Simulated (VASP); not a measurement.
# SrO in VASP: single point with PBE

Aim: the single point of SrO with PBE.

Everything below comes from runs of VASP 6.6.1. Logs are shortened: lines on timing, memory, paths and dates and some standing lists are left out, and cuts for length are marked.

**1. The cell of the first run**

The cell holds a slab with vacuum, 8 atoms: a = 3.673 Å, b = 3.673 Å, c = 31.893 Å, α = 90.00°, β = 90.00°, γ = 90.00°.

**2. Single point, PBE**

INCAR

```
SYSTEM = SrO
PREC = Accurate
ENCUT = 520
EDIFF = 1E-6
ISMEAR = 0
SIGMA = 0.05
LREAL = .False.
LASPH = .True.
NELM = 120
ALGO = Normal
ISIF = 2
LWAVE = .False.
LCHARG = .False.
LDIPOL = .True.
IDIPOL = 3
DIPOL = 0.5 0.5 0.321
GGA = PE
NBANDS = 42
GGA_COMPAT = .False.
NELMDL = -8
```

KPOINTS

```
regular mesh
0
Gamma
  10 10 1
  0 0 0
```

POSCAR

```
SrO
1.0
    3.6734772213      0.0000000000      0.0000000000
    0.0000000000      3.6734772213      0.0000000000
    0.0000000000      0.0000000000     31.8927595063
Sr O
4 4
Direct
    0.0000000000      0.0000000000      0.1998706063
    0.5000000000      0.5000000000      0.2800990661
    1.0000000000      1.0000000000      0.3617251851
    0.5000000000      0.5000000000      0.4423959238
    0.5000000000      0.5000000000      0.2017097043
    0.0000000000      1.0000000000      0.2792450415
    0.5000000000      0.5000000000      0.3620260956
    0.0000000000      1.0000000000      0.4416269889
```

Potentials or basis: VASP PAW PBE potentials, release 64 (Sr_sv, O).

Run with:

```bash
$ cat potpaw_PBE.64/Sr_sv/POTCAR potpaw_PBE.64/O/POTCAR > POTCAR
$ mpirun -np 1 vasp_std > vasp.out
```

OUTCAR:

```text
SYSTEM = SrO
   PREC = Accurate
   ENCUT = 520
   EDIFF = 1E-6
   ISMEAR = 0
   LREAL = .False.
   LASPH = .True.
   NELM = 120
   ISIF = 2
   GGA = PE
   NELMDL = -8

 ion  position               nearest neighbor table
   1  0.000  0.000  0.200-   6 2.53   5 2.60   5 2.60   5 2.60   5 2.60   2 3.65   2 3.65   2 3.65
                             2 3.65
   2  0.500  0.500  0.280-   5 2.50   6 2.60   6 2.60   6 2.60   6 2.60   7 2.61   1 3.65   1 3.65
                             1 3.65   1 3.65   3 3.68   3 3.68   3 3.68   3 3.68
   3  0.000  0.000  0.362-   8 2.55   7 2.60   7 2.60   7 2.60   7 2.60   6 2.63   4 3.66   4 3.66
                             4 3.66   4 3.66   2 3.68   2 3.68   2 3.68   2 3.68
   4  0.500  0.500  0.442-   7 2.56   8 2.60   8 2.60   8 2.60   8 2.60   3 3.66   3 3.66   3 3.66
                             3 3.66
   5  0.500  0.500  0.202-   2 2.50   1 2.60   1 2.60   1 2.60   1 2.60
   6  0.000  0.000  0.279-   1 2.53   2 2.60   2 2.60   2 2.60   2 2.60   3 2.63
   7  0.500  0.500  0.362-   4 2.56   3 2.60   3 2.60   3 2.60   3 2.60   2 2.61
   8  0.000  0.000  0.442-   3 2.55   4 2.60   4 2.60   4 2.60   4 2.60

  LATTYP: Found a simple tetragonal cell.
 ALAT       =     3.6734772213
 C/A-ratio  =     8.6818993518

  Lattice vectors:

 A1 = (   3.6734772213,   0.0000000000,   0.0000000000)
 A2 = (   0.0000000000,   3.6734772213,   0.0000000000)
 A3 = (   0.0000000000,   0.0000000000,  31.8927595063)

Analysis of symmetry for initial positions (statically):
=====================================================================
 Subroutine PRICEL returns:
 Original cell was already a primitive cell.

 Routine SETGRP: Setting up the symmetry group for a
 simple tetragonal supercell.

 Subroutine GETGRP returns: Found  8 space group operations
 (whereof  8 operations were pure point group operations)
 out of a pool of 16 trial point group operations.

The static configuration has the point symmetry C_4v.

Analysis of symmetry for dynamics (positions and initial velocities):
=====================================================================
 Subroutine PRICEL returns:
 Original cell was already a primitive cell.

 Routine SETGRP: Setting up the symmetry group for a
 simple tetragonal supercell.

 Subroutine GETGRP returns: Found  8 space group operations
 (whereof  8 operations were pure point group operations)
 out of a pool of 16 trial point group operations.

The dynamic configuration has the point symmetry C_4v.

 Subroutine INISYM returns: Found  8 space group operations
 (whereof  8 operations are pure point group operations),
 and found     1 'primitive' translations

----------------------------------------------------------------------------------------

                                     Primitive cell

  volume of cell :     430.3748

  direct lattice vectors                    reciprocal lattice vectors
     3.673477221  0.000000000  0.000000000     0.272221642  0.000000000  0.000000000
     0.000000000  3.673477221  0.000000000     0.000000000  0.272221642  0.000000000
     0.000000000  0.000000000 31.892759506     0.000000000  0.000000000  0.031355079

  length of vectors
     3.673477221  3.673477221 31.892759506     0.272221642  0.272221642  0.031355079

  position of ions in fractional coordinates (direct lattice)
     0.000000000  0.000000000  0.199870606
     0.500000000  0.500000000  0.280099066
     0.000000000  0.000000000  0.361725185
     0.500000000  0.500000000  0.442395924
     0.500000000  0.500000000  0.201709704
     0.000000000  0.000000000  0.279245041
     0.500000000  0.500000000  0.362026096
     0.000000000  0.000000000  0.441626989

  ion indices of the primitive-cell ions
   primitive index   ion index
                 1           1
                 2           2
                 3           3
                 4           4
                 5           5
                 6           6
                 7           7
                 8           8

----------------------------------------------------------------------------------------

 KPOINTS: regular mesh

Automatic generation of k-mesh.
 Grid dimensions read from file:
 generate k-points for:   10   10    1

 Generating k-lattice:

  Cartesian coordinates                     Fractional coordinates (reciprocal lattice)
     0.027222164  0.000000000  0.000000000     0.100000000  0.000000000  0.000000000
     0.000000000  0.027222164  0.000000000     0.000000000  0.100000000  0.000000000
     0.000000000  0.000000000  0.031355079     0.000000000  0.000000000  1.000000000

  Length of vectors
     0.027222164  0.027222164  0.031355079

  Shift w.r.t. Gamma in fractional coordinates (k-lattice)
     0.000000000  0.000000000  0.000000000

 Subroutine IBZKPT returns following result:
 ===========================================

 Found     21 irreducible k-points:

 Following reciprocal coordinates:
            Coordinates               Weight
  0.000000  0.000000  0.000000      1.000000
  0.100000  0.000000  0.000000      4.000000
  0.200000  0.000000  0.000000      4.000000
  0.300000  0.000000  0.000000      4.000000
  0.400000  0.000000  0.000000      4.000000
  0.500000  0.000000  0.000000      2.000000
[... 13 lines left out ...]
  0.500000  0.400000  0.000000      4.000000
  0.500000  0.500000  0.000000      1.000000
   k-points           NKPTS =     21   k-points in BZ     NKDIM =     21   number of bands    NBANDS=     42
   number of dos      NEDOS =    301   number of ions     NIONS =      8
   total plane-waves  NPLWV = 188160
   dimension x,y,z NGX =    28 NGY =   28 NGZ =  240
   dimension x,y,z NGXF=    56 NGYF=   56 NGZF=  480
   ions per type =               4   4
   NGX,Y,Z   is equivalent  to a cutoff of  12.67, 12.67, 12.51 a.u.
   NGXF,Y,Z  is equivalent  to a cutoff of  25.34, 25.34, 25.02 a.u.
 SYSTEM =  SrO
   PREC   = accura    normal or accurate (medium, high low for compatibility)
   ISTART =      0    job   : 0-new  1-cont  2-samecut
   ICHARG =      2    charge: 1-file 2-atom 10-const
   ISPIN  =      1    spin polarized calculation?
   LNONCOLLINEAR =      F non collinear calculations
   LSORBIT =      F    spin-orbit coupling
   LASPH  =      T    aspherical Exc in radial PAW
   ENCUT  =  520.0 eV  38.22 Ry    6.18 a.u.   6.83  6.83 59.30*2*pi/ulx,y,z
   NELM   =    120;   NELMIN=  2; NELMDL= -8     # of ELM steps
   EDIFF  = 0.1E-05   stopping-criterion for ELM
   LREAL  =      F    real-space projection
   EDIFFG = 0.1E-04   stopping-criterion for IOM
   NSW    =      0    number of steps for IOM
   IBRION =     -1    ionic relax: 0-MD 1-quasi-New 2-CG
   NFREE  =      0    steps in history (QN), initial steepest desc. (CG)
   ISIF   =      2    stress and relaxation
   ISYM   =      2    0-nonsym 1-usesym 2-fastsym
   POTIM  = 0.5000    time-step for ionic-motion
   TEBEG  =    0.0;   TEEND  =   0.0 temperature during run
   PSTRESS=    0.0 pullay stress
   NELECT =      64.0000    total number of electrons
   NUPDOWN=      -1.0000    fix difference up-down
   EMIN   =  10.00;   EMAX   =-10.00  energy-range for DOS
   EFERMI =   0.00;   METHOD = LEGACY
   ISMEAR =     0;   SIGMA  =   0.05  broadening in eV -4-tet -1-fermi 0-gaus
   EFERMI_NEDOS =   21; number of points for ismear=-14 and -15
   IALGO  =     38    algorithm
   IMIX   =      4    mixing-type and parameters
     AMIX     =   0.40;   BMIX     =  1.00
     AMIX_MAG =   1.60;   BMIX_MAG =  1.00
  volume/ion in A,a.u.               =      53.80       363.04
  Fermi-wavevector in a.u.,A,eV,Ry     =   0.867333  1.639022 10.235208  0.752267
  Thomas-Fermi vector in A             =   1.985852
   LORBIT       =      0    0 simple, 1 ext, 2 COOP (PROOUT), +10 PAW based schemes
   GGA     = PE    functional components
   LHFCALC =     F    Hartree Fock is set to
   AEXX    =    0.0000 exact exchange contribution
   IVDW    =     0    specifies the selected vdW correction
   LEPSILON=     F    determine dielectric tensor
   LRPA    =     F    only Hartree local field effects (RPA)
 non-spin polarized calculation
 Gauss-broadening in eV      SIGMA  =   0.05
  energy-cutoff  :      520.00
  volume of cell :      430.37
 maximum number of plane-waves:     11636
 NGX is ok and might be reduce to    28
   NGX = 13   NGY = 13   NGZ =119

 dipolmoment           0.000000      0.000000     -0.000000 electrons x Angstroem

 number of electron      63.9999994 magnetization

 dipolmoment           0.000000      0.000000      0.008345 electrons x Angstroem

 Free energy of the ion-electron system (eV)
  ---------------------------------------------------
  ext. energy  EPLUGINS =         0.00000000
  ---------------------------------------------------
  free energy    TOTEN  =       -47.37220718 eV

  energy without entropy =      -47.37220718  energy(sigma->0) =      -47.37220718

 E-fermi :  -1.6207     XC(G=0):  -3.6633

 val. band max:       -1.8777572630   @ k =   0.0000   0.0000   0.0000
 cond. band min:       0.5601158088   @ k =   0.0000   0.0000   0.0000
 fundamental gap:      2.4378730718
 Fermi energy:        -1.6206815889

 k-point     1 :       0.0000    0.0000    0.0000
  band No.  band energies     occupation
      1     -34.8802      2.00000
      2     -34.8592      2.00000
      3     -34.4869      2.00000
      4     -34.3575      2.00000
      5     -17.8865      2.00000
      6     -17.7373      2.00000
[... 34 lines left out ...]
     41       2.8356      0.00000
     42       3.0055      0.00000

 k-point     2 :       0.1000    0.0000    0.0000
  band No.  band energies     occupation
      1     -34.8761      2.00000
      2     -34.8551      2.00000
      3     -34.4823      2.00000
      4     -34.3549      2.00000
      5     -17.9555      2.00000
      6     -17.8303      2.00000
[... 844 lines left out ...]
     41       5.3147      0.00000
     42       5.3306      0.00000

 k-point    21 :       0.5000    0.5000    0.0000
  band No.  band energies     occupation
      1     -34.8023      2.00000
      2     -34.7816      2.00000
      3     -34.4000      2.00000
      4     -34.2948      2.00000
      5     -17.7429      2.00000
      6     -17.7377      2.00000
[... 34 lines left out ...]
     41       5.6900      0.00000
     42       5.7070      0.00000

------------------------ aborting loop because EDIFF is reached ----------------------------------------

 vacuum level on the upper side and lower side of the slab       (xc-potential included)         0.047        -0.063

  FORCE on cell =-STRESS in cart. coord.  units (eV):
  Direction    XX          YY          ZZ          XY          YZ          ZX
  --------------------------------------------------------------------------------------
  -------------------------------------------------------------------------------------
  Total       -2.2809558     -2.2809558     -0.0538081      0.0000000     -0.0000000      0.0000000
  in kB       -8.4914264     -8.4914264     -0.2003141      0.0000000     -0.0000000      0.0000000
  external PRESSURE =      -5.7277223 kB  Pullay stress =       0.0000000 kB

 VOLUME and BASIS-vectors are now :
 -----------------------------------------------------------------------------
  energy-cutoff  :      520.00
  volume of cell :      430.37
      direct lattice vectors                 reciprocal lattice vectors
     3.673477221  0.000000000  0.000000000     0.272221642  0.000000000  0.000000000
     0.000000000  3.673477221  0.000000000     0.000000000  0.272221642  0.000000000
     0.000000000  0.000000000 31.892759506     0.000000000  0.000000000  0.031355079

 POSITION                                       TOTAL-FORCE (eV/Angst)
 -----------------------------------------------------------------------------------
      0.00000      0.00000      6.37443         0.000000      0.000000     -0.034589
      1.83674      1.83674      8.93313        -0.000000      0.000000      0.010464
      0.00000      0.00000     11.53641        -0.000000      0.000000      0.003652
      1.83674      1.83674     14.10923        -0.000000     -0.000000      0.106865
      1.83674      1.83674      6.43308        -0.000000      0.000000     -0.023353
      0.00000      0.00000      8.90589         0.000000      0.000000     -0.014575
      1.83674      1.83674     11.54601        -0.000000     -0.000000      0.165523
      0.00000      0.00000     14.08470        -0.000000      0.000000     -0.213988
 -----------------------------------------------------------------------------------
    total drift:                                0.000000      0.000000     -0.000638

  FREE ENERGIE OF THE ION-ELECTRON SYSTEM (eV)
  ---------------------------------------------------
  free  energy   TOTEN  =       -47.3722071797 eV

  energy  without entropy=      -47.3722071797  energy(sigma->0) =      -47.37220718

 vacuum level on the upper side and lower side of the slab         1.717         1.605
```

Wall time 17 min (1 thread of Oxide Virtual Turin-like, shared host); peak memory 0.59 GiB.

Results:

```yaml
Free_energy: -47.3722 eV
Largest_force: 0.214 eV/Å
Band_gap_on_the_k_mesh: 2.44 eV
```

Forces in eV/Å, atoms in the order of the input:
```
Sr   0.000  0.000 -0.035
Sr   0.000  0.000  0.010
Sr   0.000  0.000  0.004
Sr   0.000  0.000  0.107
O    0.000  0.000 -0.023
O    0.000  0.000 -0.015
O    0.000  0.000  0.166
O    0.000  0.000 -0.214
```

Levels at points of the mesh, in eV from the valence-band top:
| k point | band 28 | band 29 | band 30 | band 31 | band 32 | band 33 | band 34 | band 35 | band 36 | band 37 |
| --- | --- | --- | --- | --- | --- | --- | --- | --- | --- | --- |
| (0.00, 0.00, 0.00) | -0.32 | -0.03 | -0.03 | 0.00 | 0.00 | 2.44 | 2.62 | 3.28 | 3.62 | 3.83 |
| (0.50, 0.00, 0.00) | -1.09 | -0.96 | -0.95 | -0.62 | -0.61 | 4.71 | 4.80 | 5.12 | 5.23 | 6.08 |
| (0.50, 0.50, 0.00) | -0.33 | -0.24 | -0.24 | -0.22 | -0.22 | 3.55 | 3.55 | 4.63 | 4.63 | 6.04 |
